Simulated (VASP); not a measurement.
A run of VASP 6.6.1 is set up as follows.

INCAR

```
PREC = Accurate
ENCUT = 600
EDIFF = 1E-6
ISMEAR = -1
SIGMA = 0.02
LREAL = False
LASPH = True
NELM = 120
ALGO = Normal
ISIF = 2
LWAVE = False
LCHARG = False
GGA = PE
NBANDS = 26
GGA_COMPAT = False
```

File KPOINTS:

```
Automatic mesh
0
Gamma
  6 6 4
```

The input POSCAR:

```
In2SbN
1.0
    3.9227243676      0.0000000000      0.0000000000
   -1.9613621838      3.3971789544      0.0000000000
    0.0000000000      0.0000000000      7.1796704520
N Sb In
1 1 2
Direct
    0.6666666667      0.3333333333      0.0005517348
    0.3333333333      0.6666666667      0.4788778570
    0.6666666667      0.3333333333      0.7006669618
    0.3333333333      0.6666666667      0.0699034464
```

Potentials or basis: VASP PAW PBE potentials, release 64 (N, Sb, In_d).

The run is started by

```bash
$ cat potpaw_PBE.64/N/POTCAR potpaw_PBE.64/Sb/POTCAR potpaw_PBE.64/In_d/POTCAR > POTCAR
$ mpirun -np 1 vasp_std > vasp.out
```

Problem. Estimate the pressure.

Solution. 2.1 GPa.

Problem. Predict the band gap on the k mesh.

Solution. Zero (band 18 reaches 7.73 eV, above the bottom of band 19 at 6.63 eV).

Forces in eV/Å, atoms in the order of the input:
```
N    0.000  0.000  0.139
Sb   0.000  0.000 -0.169
In   0.000  0.000  0.013
In   0.000  0.000  0.018
```

Caveat: spin-orbit coupling is left out, which moves the levels of the heavy elements.

Cost: the PBE single point behind this (4 atoms in its input) took 52 s on one MPI rank of Intel Xeon 6975P-C. The host was shared with other jobs.
